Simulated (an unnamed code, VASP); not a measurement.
**OsClF in VASP and in the unnamed code**

The input POSCAR:

```
OsClF
1.0
    3.4752870170      0.0000000000      0.0000000000
   -1.7376435085      3.0096868422      0.0000000000
    0.0000000000      0.0000000000     29.0149698496
Os F Cl
1 1 1
Direct
    0.0000000000      0.0000000000      0.3107366903
    0.3333333333      0.6666666667      0.3458200925
    0.6666666667      0.3333333333      0.2739973463
```

INCAR.step1

```
PREC = Accurate
ENCUT = 580
ISMEAR = 0
SIGMA = 0.01
LREAL = False
LASPH = True
NELM = 120
LDIPOL = True
IDIPOL = 3
DIPOL = 0.5 0.5 0.310
NBANDS = 22
GGA = PE
ALGO = Normal
EDIFF = 1E-5
LWAVE = True
LCHARG = False
GGA_COMPAT = False
NELMDL = -8
```

Contents of INCAR.step2:

```
PREC = Accurate
ENCUT = 580
EDIFF = 1E-6
ISMEAR = 0
SIGMA = 0.01
LREAL = False
LASPH = True
NELM = 120
ALGO = Normal
ISIF = 2
LWAVE = False
LCHARG = False
LDIPOL = True
IDIPOL = 3
DIPOL = 0.5 0.5 0.310
METAGGA = R2SCAN
LMIXTAU = True
NBANDS = 22
ISTART = 1
GGA_COMPAT = False
```

File KPOINTS:

```
regular mesh
0
Gamma
  12 12 1
```

Input for the unnamed code:

```yaml
crystal:
  lattice:
    - [3.475287017, 0.0, 0.0]
    - [-1.7376435085, 3.0096868422, 0.0]
    - [0.0, 0.0, 29.0149698496]
  atoms:
    - { symbol: Os, position: [0.0, 0.0, 0.3107366903] }
    - { symbol: F, position: [0.3333333333, 0.6666666667, 0.3458200925] }
    - { symbol: Cl, position: [0.6666666667, 0.3333333333, 0.2739973463] }
  periodic: [true, true, false]
kpoints:
  mp_grid: { grid: [12, 12, 1] }
  band_path:
    path:
      - [0.0, 0.0, 0.0]
      - [0.5, 0.0, 0.0]
      - [0.3333333333, 0.3333333333, 0.0]
      - [-0.083333, 0.161458, 0.0]
      - [0.223958, 0.223958, 0.0]
      - [0.2, 0.2, 0.0]
    npoints: 1
hamiltonian:
  xc: r2scan
scf:
  occupations: { method: fixed }
  n_extra_bands: 4
output:
  forces: true
  stress: true
  eigenvalues: true
```

Alike in both runs: task single point; functional r2SCAN; k mesh 12 × 12 × 1; no spin polarisation.

|  | VASP | unnamed code |
| --- | --- | --- |
| version | VASP 6.6.1 | unnamed code |
| potentials or method | VASP PAW PBE potentials, release 64 (Os_sv_GW, F, Cl) | plane waves, PAW |
| plane-wave cutoff (eV) | 580 | 500 |
| occupations | gaussian, width 0.01 eV | fixed |
| valence electrons in the cell | 30 | 30 |

|  | VASP | unnamed code | unnamed code less VASP |
| --- | --- | --- | --- |
| gap on the k mesh at the Fermi level (eV) | 1.88 | 1.86 | -0.027 |
| rms of the force components (eV/Å) | 0.020 | 0.002 | -0.0181 |

VASP's potentials were made for PBE, not for r2SCAN. Atom by atom the forces differ by 0.021 eV/Å (rms over components).

Neither program's run includes spin-orbit coupling.

Cost of the runs:

- unnamed code: 21 s of wall time on 2 threads of an Arm Neoverse V1, started by `dft run input.yaml --threads 2 --pin off --max-ram 2764MiB --backend cpu --events-out ev --progress --plain --runs-dir out`.

Each run was timed once on a shared host, so it is rough. A run may also have computed things that aren't shown. The unnamed code was a development build. These times show the scale of the cost.
